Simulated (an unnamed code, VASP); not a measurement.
# Two plane-wave programs on Tl

```xyz
4
Lattice="3.6488 0.0000 0.0000 -1.8244 3.1599 0.0000 0.0000 0.0000 11.8701" Properties=species:S:1:pos:R:3 pbc="T T T"
Tl    0.0000    0.0000    0.0000
Tl    0.0000    2.1066    8.9026
Tl    0.0000    0.0000    5.9351
Tl    1.8244    1.0533    2.9675
```

Alike in both runs: task single point; functional PBE; dispersion D3(BJ); k mesh 6 × 6 × 2; occupations gaussian, width 0.1 eV; no spin polarisation.

```csv
,VASP,unnamed code
version,VASP 6.6.1,unnamed code
potentials or method,"VASP PAW PBE potentials, release 64 (Tl_d)","scalar-relativistic, plane waves, PAW"
plane-wave cutoff (eV),500,420
valence electrons in the cell,52,52
```

The unnamed code gave:

```
gap on the k mesh at the Fermi level (eV)                     : none
pressure (GPa)                                                : -3.3
traceless stress, the component that is largest in VASP (GPa) : 0.45
```

Estimate VASP's values.

gap on the k mesh at the Fermi level (eV): none; pressure (GPa): -3.3; traceless stress, the component that is largest in VASP (GPa): 0.44.

A gap of «none» marks a metal or a gap that the smearing closes.

Neither program's run includes spin-orbit coupling.

Cost of the runs:

- unnamed code: 2.8 s of wall time on 1 thread of an Arm Neoverse V1, started by `dft run input.yaml --threads 1 --pin off --max-ram 2560MiB --backend cpu --events-out ev --progress --plain --runs-dir out`.

Each time is that of a single run on a host shared with other jobs, which can slow it. A run may also have computed things that aren't shown. The unnamed code was a development build. These times show the scale of the cost.
